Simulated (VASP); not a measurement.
Input of a VASP 6.6.1 run:

INCAR

```
PREC     = Accurate       # precision mode
ENCUT    = 400            # plane-wave cutoff, eV
EDIFF    = 1E-6           # SCF threshold, eV
ISMEAR   = -1             # smearing method
SIGMA    = 0.05           # smearing width, eV
LREAL    = False          # projectors in reciprocal space
LASPH    = True           # aspherical terms in the spheres
NELM     = 120            # most SCF steps
ALGO     = Normal         # electronic algorithm
ISIF     = 2              # what is computed and relaxed
LWAVE    = False          # write WAVECAR
LCHARG   = True           # write CHGCAR
LDIPOL   = True         
IDIPOL   = 3            
DIPOL    = 0.5 0.5 0.496
GGA      = PS             # functional
LELF     = True           # ELF
LVHAR    = True         
LVACPOTAV= True         
NBANDS   = 31             # bands
GGA_COMPAT= False        
NELMDL   = -8
```

KPOINTS

```
regular mesh
0
Gamma
  7 7 1
```

The input POSCAR:

```
Pd2Pt2S
1.0
    2.7668000000      0.0000000000      0.0000000000
   -1.3834000000      2.3961200000      0.0000000000
    0.0000000000      0.0000000000     23.8405550000
Pd Pt S
2 2 1
Direct
    0.0000000000      0.0000000000      0.3020063920
    0.6666673622      0.3333347245      0.4932926268
    0.3333336811      0.6666673622      0.3976495094
    0.0000010434      0.0000020867      0.5889357442
    0.0000010434      0.0000020867      0.6979936080
```

Potentials or basis: VASP PAW PBE potentials, release 64 (Pd, Pt, S).

Run with:

```bash
$ cat potpaw_PBE.64/Pd/POTCAR potpaw_PBE.64/Pt/POTCAR potpaw_PBE.64/S/POTCAR > POTCAR
$ mpirun -np 1 vasp_std > vasp.out
```

(1) Estimate the largest force.

(2) What does it give for the band gap on the k mesh?

Answers

(1) 1.666 eV/Å.

(2) zero (bands 23 and 24 overlap by 0.58 eV).

Caveat: the k points lie up to 0.37 Å⁻¹ apart, too coarse for converged energies and pressures of a metal; the PAW data sets were made with another functional, which shifts forces and pressure a little; spin-orbit coupling is left out, which moves the levels of the heavy elements.

Run time: the PBEsol single point behind this (5 atoms in its input) took 76 s of wall time on one MPI rank of Intel Xeon Platinum 8488C (Sapphire Rapids). The host was shared with other jobs, which can slow a run.
